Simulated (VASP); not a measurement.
# Mg5Te2 (P-6m2) in VASP: relaxation of cell and atoms with PBE

Aim: the relaxation of cell and atoms of Mg5Te2 with PBE.

All numbers are computed with VASP 6.6.1; they aren't measurements. Logs are shortened: lines on timing, memory, paths and dates and some standing lists are left out, and cuts for length are marked.

## (1) The cell of the first run

It takes space group P-6m2 (No. 187, hexagonal). Conventional cell: a = 4.352 Å, b = 4.352 Å, c = 9.628 Å, α = 90.00°, β = 90.00°, γ = 120.00°. Mg (site symmetry -6m2) has 3 Te at 2.51 Å within 3.3 Å. Within 3.3 Å of Mg (site symmetry 3m) lie 4 Mg at 2.52 to 2.53 Å and 3 Te at 2.81 Å. Mg (site symmetry 3m) has 4 Mg at 2.53 to 3.03 Å and 3 Te at 2.93 Å within 3.3 Å. Te (site symmetry -6m2) has 12 Mg at 2.81 to 2.93 Å within 3.7 Å. Within 3.3 Å of Te (site symmetry -6m2) lie 3 Mg at 2.51 Å.

The cell was generated, and may not be a known phase.

## (2) Relaxation of cell and atoms, PBE

INCAR reads:

```
SYSTEM = Mg5Te2
  PREC = Accurate
  ENCUT = 600
  EDIFF = 1E-7
  ISMEAR = 0
  SIGMA = 0.2
  LREAL = .False.
  LASPH = .True.
  NELM = 120
  ALGO = Normal
  ISIF = 3
  LWAVE = .False.
  LCHARG = .False.
  GGA = PE
  IBRION = 2
  NSW = 36
  EDIFFG = -0.08
  GGA_COMPAT = .False.
  NELMIN = 4
```

KPOINTS reads:

```
regular mesh
0
Gamma
  4 4 2
  0 0 0
```

POSCAR reads:

```
Mg5Te2
1.0
    4.3521377400      0.0000000000      0.0000000000
   -2.1760688700      3.7690618500      0.0000000000
    0.0000000000      0.0000000000      9.6282257300
Mg Te
5 2
Direct
    0.6666666700      0.3333333300      0.5000000000
    0.3333333300      0.6666666700      0.8692074500
    0.3333333300      0.6666666700      0.1307925500
    0.0000000000      0.0000000000      0.8425411100
    0.0000000000      0.0000000000      0.1574588900
    0.6666666700      0.3333333300      0.0000000000
    0.3333333300      0.6666666700      0.5000000000
```

Potentials or basis: VASP PAW PBE potentials, release 64 (Mg, Te).

The run is started by

```sh
$ cat potpaw_PBE.64/Mg/POTCAR potpaw_PBE.64/Te/POTCAR > POTCAR
$ mpirun -np 1 vasp_std > vasp.out
```

OUTCAR:

```text
SYSTEM = Mg5Te2
   PREC = Accurate
   ENCUT = 600
   EDIFF = 1E-7
   ISMEAR = 0
   LREAL = .False.
   LASPH = .True.
   NELM = 120
   ISIF = 3
   GGA = PE
   IBRION = 2
   NSW = 36
   EDIFFG = -0.08
   NELMIN = 4

 ion  position               nearest neighbor table
   1  0.667  0.333  0.500-   7 2.51   7 2.51   7 2.51
   2  0.333  0.667  0.869-   3 2.52   4 2.53   4 2.53   4 2.53   6 2.81   6 2.81   6 2.81   7 3.55

   3  0.333  0.667  0.131-   2 2.52   5 2.53   5 2.53   5 2.53   6 2.81   6 2.81   6 2.81   7 3.55

   4  0.000  0.000  0.843-   2 2.53   2 2.53   2 2.53   6 2.93   6 2.93   6 2.93   5 3.03
   5  0.000  0.000  0.157-   3 2.53   3 2.53   3 2.53   6 2.93   6 2.93   6 2.93   4 3.03
   6  0.667  0.333  0.000-   2 2.81   3 2.81   2 2.81   3 2.81   2 2.81   3 2.81   4 2.93   5 2.93
                             4 2.93   5 2.93   4 2.93   5 2.93
   7  0.333  0.667  0.500-   1 2.51   1 2.51   1 2.51   3 3.55   2 3.55

  LATTYP: Found a hexagonal cell.
 ALAT       =     4.3521377400
 C/A-ratio  =     2.2122980258

  Lattice vectors:

 A1 = (   4.3521377400,   0.0000000000,   0.0000000000)
 A2 = (  -2.1760688700,   3.7690618500,   0.0000000000)
 A3 = (   0.0000000000,   0.0000000000,   9.6282257300)

Analysis of symmetry for initial positions (statically):
=====================================================================
 Subroutine PRICEL returns:
 Original cell was already a primitive cell.

 Routine SETGRP: Setting up the symmetry group for a
 hexagonal supercell.

 Subroutine GETGRP returns: Found 12 space group operations
 (whereof 12 operations were pure point group operations)
 out of a pool of 24 trial point group operations.

The static configuration has the point symmetry D_3h.

Analysis of symmetry for dynamics (positions and initial velocities):
=====================================================================
 Subroutine PRICEL returns:
 Original cell was already a primitive cell.

 Routine SETGRP: Setting up the symmetry group for a
 hexagonal supercell.

 Subroutine GETGRP returns: Found 12 space group operations
 (whereof 12 operations were pure point group operations)
 out of a pool of 24 trial point group operations.

The dynamic configuration has the point symmetry D_3h.

 Subroutine INISYM returns: Found 12 space group operations
 (whereof 12 operations are pure point group operations),
 and found     1 'primitive' translations
[... 93 lines left out ...]
   NFREE  =      1    steps in history (QN), initial steepest desc. (CG)
   ISIF   =      3    stress and relaxation
   ISYM   =      2    0-nonsym 1-usesym 2-fastsym
   POTIM  = 0.5000    time-step for ionic-motion
   TEBEG  =    0.0;   TEEND  =   0.0 temperature during run
   PSTRESS=    0.0 pullay stress
   NELECT =      22.0000    total number of electrons
   NUPDOWN=      -1.0000    fix difference up-down
   EMIN   =  10.00;   EMAX   =-10.00  energy-range for DOS
   EFERMI =   0.00;   METHOD = LEGACY
   ISMEAR =     0;   SIGMA  =   0.20  broadening in eV -4-tet -1-fermi 0-gaus
   EFERMI_NEDOS =   21; number of points for ismear=-14 and -15
   IALGO  =     38    algorithm
   IMIX   =      4    mixing-type and parameters
     AMIX     =   0.40;   BMIX     =  1.00
     AMIX_MAG =   1.60;   BMIX_MAG =  1.00
  volume/ion in A,a.u.               =      22.56       152.26
  Fermi-wavevector in a.u.,A,eV,Ry     =   0.848636  1.603690  9.798695  0.720184
  Thomas-Fermi vector in A             =   1.964331
   LORBIT       =      0    0 simple, 1 ext, 2 COOP (PROOUT), +10 PAW based schemes
   GGA     = PE    functional components
   LHFCALC =     F    Hartree Fock is set to
   AEXX    =    0.0000 exact exchange contribution
   IVDW    =     0    specifies the selected vdW correction
   LEPSILON=     F    determine dielectric tensor
   LRPA    =     F    only Hartree local field effects (RPA)
 conjugate gradient relaxation of ions
 non-spin polarized calculation
 Gauss-broadening in eV      SIGMA  =   0.20
  energy-cutoff  :      600.00
  volume of cell :      157.94
 maximum number of plane-waves:      5295
 NGX is ok and might be reduce to    36

--------------------------------------- Ionic step        1  -------------------------------------------

 number of electron      22.0000001 magnetization

 Free energy of the ion-electron system (eV)
  ---------------------------------------------------
  ext. energy  EPLUGINS =         0.00000000
  ---------------------------------------------------
  free energy    TOTEN  =        -9.57291719 eV

  energy without entropy =       -9.54335106  energy(sigma->0) =       -9.55813413

------------------------ aborting loop because EDIFF is reached ----------------------------------------

  FORCE on cell =-STRESS in cart. coord.  units (eV):
  Direction    XX          YY          ZZ          XY          YZ          ZX
  --------------------------------------------------------------------------------------
  -------------------------------------------------------------------------------------
  Total       24.5473800     24.5473801     12.4975867      0.0000000      0.0000000      0.0000000
  in kB      249.0196213    249.0196222    126.7811193      0.0000000      0.0000000      0.0000000
  external PRESSURE =     208.2734543 kB  Pullay stress =       0.0000000 kB
[... 104 lines left out ...]
  FREE ENERGIE OF THE ION-ELECTRON SYSTEM (eV)
  ---------------------------------------------------
  free  energy   TOTEN  =       -13.3940398220 eV

  energy  without entropy=      -13.3367581289  energy(sigma->0) =      -13.36539898

[... ionic steps 4 to 11 ...]

--------------------------------------- Ionic step       12  -------------------------------------------

 number of electron      22.0000002 magnetization

------------------------ aborting loop because EDIFF is reached ----------------------------------------
[... 77 lines left out ...]
--------------------------------------- Ionic step       14  -------------------------------------------

 number of electron      22.0000002 magnetization

 Free energy of the ion-electron system (eV)
  ---------------------------------------------------
  ext. energy  EPLUGINS =         0.00000000
  ---------------------------------------------------
  free energy    TOTEN  =       -13.70171106 eV

  energy without entropy =      -13.62851409  energy(sigma->0) =      -13.66511257

 E-fermi :   3.5630     XC(G=0):  -8.1946

 val. band max:        3.5607156817   @ k =   0.5000   0.0000   0.5000
 cond. band min:       3.5713640203   @ k =   0.2500   0.0000   0.5000
 fundamental gap:      0.0106483386
 Fermi energy:         3.5629944349

 k-point     1 :       0.0000    0.0000    0.0000
  band No.  band energies     occupation
      1      -8.5420      2.00000
      2      -8.2736      2.00000
      3      -2.1395      2.00000
      4      -0.0251      2.00000
      5       0.1952      2.00000
      6       0.4936      2.00000
      7       0.4936      2.00000
      8       0.8010      2.00000
      9       0.8010      2.00000
     10       2.4550      2.00000
     11       4.1605      0.00002
     12       4.3787      0.00000
     13       4.3904      0.00000
     14       4.3904      0.00000
[... 159 lines left out ...]
  FREE ENERGIE OF THE ION-ELECTRON SYSTEM (eV)
  ---------------------------------------------------
  free  energy   TOTEN  =       -13.7017110585 eV

  energy  without entropy=      -13.6285140855  energy(sigma->0) =      -13.66511257

 reached required accuracy - stopping structural energy minimisation
```

CONTCAR:

```text
Mg5Te2
   1.00000000000000
     4.9952206320486212    0.0000000000000000   -0.0000000000000000
    -2.4976103160243106    4.3259879739611016    0.0000000000000000
     0.0000000000000000    0.0000000000000000    9.6091930842946880
  Mg              Te
     5     2
Direct
     0.6666666699999979    0.3333333300000021    0.5000000000000000
     0.3333333300000021    0.6666666699999979    0.8170849055537193
     0.3333333300000021    0.6666666699999979    0.1829150944462808
     0.0000000000000000    0.0000000000000000    0.8185777563567733
     0.0000000000000000    0.0000000000000000    0.1814222436432265
     0.6666666699999979    0.3333333300000021    0.0000000000000000
     0.3333333300000021    0.6666666699999979    0.5000000000000000

  0.00000000E+00  0.00000000E+00  0.00000000E+00
  0.00000000E+00  0.00000000E+00  0.00000000E+00
  0.00000000E+00  0.00000000E+00  0.00000000E+00
  0.00000000E+00  0.00000000E+00  0.00000000E+00
  0.00000000E+00  0.00000000E+00  0.00000000E+00
  0.00000000E+00  0.00000000E+00  0.00000000E+00
  0.00000000E+00  0.00000000E+00  0.00000000E+00
```

It took 7.4 min on 1 thread of Intel Xeon (Emerald Rapids), shared host; peak memory 0.33 GiB.

Results:

```yaml
Free_energy: -13.7017 eV
Relaxed_volume: 29.66 Å³/atom
Relaxed_cell: a = 4.995 Å, b = 4.995 Å, c = 9.609 Å, α = 90.00°, β = 90.00°, γ = 120.00°
Space_group_after_relaxing_to_0.1_Å: P-6m2 (No. 187)
Energy_gained_by_relaxing: 589.8 meV/atom
Ionic_steps: 14
Pressure_after_relaxing: -0.1 GPa
Largest_force_after_relaxing: 0.064 eV/Å
Band_gap_on_the_k_mesh: zero (bands 11 and 12 overlap by 0.60 eV)
```

Forces on the atoms (eV/Å):
```
Mg   0.000  0.000  0.000
Mg   0.000  0.000  0.064
Mg   0.000  0.000 -0.064
Mg   0.000  0.000 -0.006
Mg   0.000  0.000  0.006
Te   0.000  0.000  0.000
Te   0.000  0.000  0.000
```

Stress tensor (GPa, compression positive):
```
-0.03  0.00  0.00
 0.00 -0.03  0.00
 0.00  0.00 -0.18
```

Step by step:
| step | energy change (eV) | largest force (eV/Å) | pressure (GPa) | volume (Å³) |
| --- | --- | --- | --- | --- |
| 1 | 0.0000 | 2.7177 | 20.83 | 157.94 |
| 2 | -3.7946 | 0.4879 | -1.20 | 234.49 |
| 3 | -3.8211 | 0.6423 | -0.07 | 223.87 |
| 4 | -3.8230 | 0.6127 | -0.29 | 225.71 |
| 5 | -3.8660 | 0.5126 | -0.25 | 224.37 |
| 6 | -3.9458 | 0.2773 | -0.04 | 220.34 |
| 7 | -3.9172 | 0.0776 | 0.86 | 212.35 |
| 8 | -3.9616 | 0.1454 | 0.26 | 217.05 |
| 9 | -4.0058 | 0.1247 | -0.10 | 217.43 |
| 10 | -4.0821 | 0.0597 | -0.97 | 218.28 |
| 11 | -4.1238 | 0.0522 | -0.40 | 210.68 |
| 12 | -4.1266 | 0.0862 | -0.21 | 208.54 |
| 13 | -4.1266 | 0.0897 | -0.19 | 208.35 |
| 14 | -4.1288 | 0.0640 | -0.08 | 207.65 |

Final structure:
```xyz
7
Lattice="4.9952 0.0000 0.0000 -2.4976 4.3260 0.0000 0.0000 0.0000 9.6092" Properties=species:S:1:pos:R:3 pbc="T T T"
Mg    2.4976    1.4420    4.8046
Mg    0.0000    2.8840    7.8515
Mg    0.0000    2.8840    1.7577
Mg    0.0000    0.0000    7.8659
Mg    0.0000    0.0000    1.7433
Te    2.4976    1.4420    0.0000
Te    0.0000    2.8840    4.8046
```

Levels at points of the mesh, in eV from the Fermi level:
| k point | band 7 | band 8 | band 9 | band 10 | band 11 | band 12 | band 13 | band 14 | band 15 |
| --- | --- | --- | --- | --- | --- | --- | --- | --- | --- |
| (0.00, 0.00, 0.00) | -3.07 | -2.76 | -2.76 | -1.11 | 0.60 | 0.82 | 0.83 | 0.83 | 2.01 |
| (0.50, 0.00, 0.00) | -3.64 | -3.28 | -1.84 | -1.69 | -0.70 | 0.39 | 0.63 | 0.69 | 1.31 |
| (0.00, 0.00, 0.50) | -2.78 | -2.78 | -2.23 | -1.12 | 0.17 | 0.69 | 0.76 | 0.76 | 1.81 |
| (0.50, 0.00, 0.50) | -3.50 | -3.44 | -2.45 | -1.97 | -0.23 | 0.00 | 0.79 | 1.09 | 1.10 |

Caveat: the k points lie up to 0.36 Å⁻¹ apart in the final cell, too coarse for converged energies and pressures of a metal; the volume moved by over 15 % at a fixed basis, so the end points are rough; semilocal functionals underestimate gaps, and a narrow one can read as zero; spin-orbit coupling is left out, which moves the levels of the heavy elements; the relaxation stopped at a loose force limit of 0.08 eV/Å, so its end isn't a converged minimum.
